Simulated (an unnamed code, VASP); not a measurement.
**Be2Pd: VASP beside the unnamed code**

```xyz
6
Lattice="-2.7154 2.7154 2.6510 2.7154 -2.7154 2.6510 2.7154 2.7154 -2.6510" Properties=species:S:1:pos:R:3 pbc="T T T"
Be    1.3577    4.0731    0.0000
Be    1.3577    1.3577    0.0000
Be    1.3577   -1.3577    2.6510
Be    1.3577    1.3577    2.6510
Pd    0.0000    0.0000    1.3255
Pd    0.0000    0.0000    3.9765
```

Alike in both runs: functional PBE; k mesh 6 × 6 × 6; occupations gaussian, width 0.1 eV; no spin polarisation.

The unnamed code relaxed the structure, and its values are those at the end. VASP's run is a single point on that final structure, the one shown.

|  | VASP | unnamed code |
| --- | --- | --- |
| version | VASP 6.6.1 | unnamed code |
| potentials or method | VASP PAW PBE potentials, release 64 (Be, Pd) | scalar-relativistic, plane waves, PAW |
| plane-wave cutoff (eV) | 520 | 420 |
| valence electrons in the cell | 28 | 44 |

|  | VASP | unnamed code | unnamed code less VASP |
| --- | --- | --- | --- |
| gap on the k mesh at the Fermi level (eV) | none | none | - |
| pressure (GPa) | 0.0 | 0.0 | +0.02 |

A gap of «none» marks a metal or a gap that the smearing closes. VASP's potentials hold 28 valence electrons a cell and the unnamed code's 44, so a difference there can come from the potentials and not from the codes.

Run times:

|  | VASP | unnamed code |
| --- | --- | --- |
| wall time | not given | 27 s |
| run on | 1 core | 1 thread |
| processor | AMD EPYC 7R43 (Zen 3) | Intel Xeon 6975P-C (Granite Rapids) |
| launch command | `mpirun -np 1 vasp_std > vasp.out` | `dft run input.yaml --threads 1 --pin off --max-ram 2560MiB --backend cpu --events-out ev --progress --plain --runs-dir out` |

Each time is that of a single run on a host shared with other jobs, which can slow it. The unnamed code's time covers its whole relaxation, of 17 steps. The unnamed code was a development build.
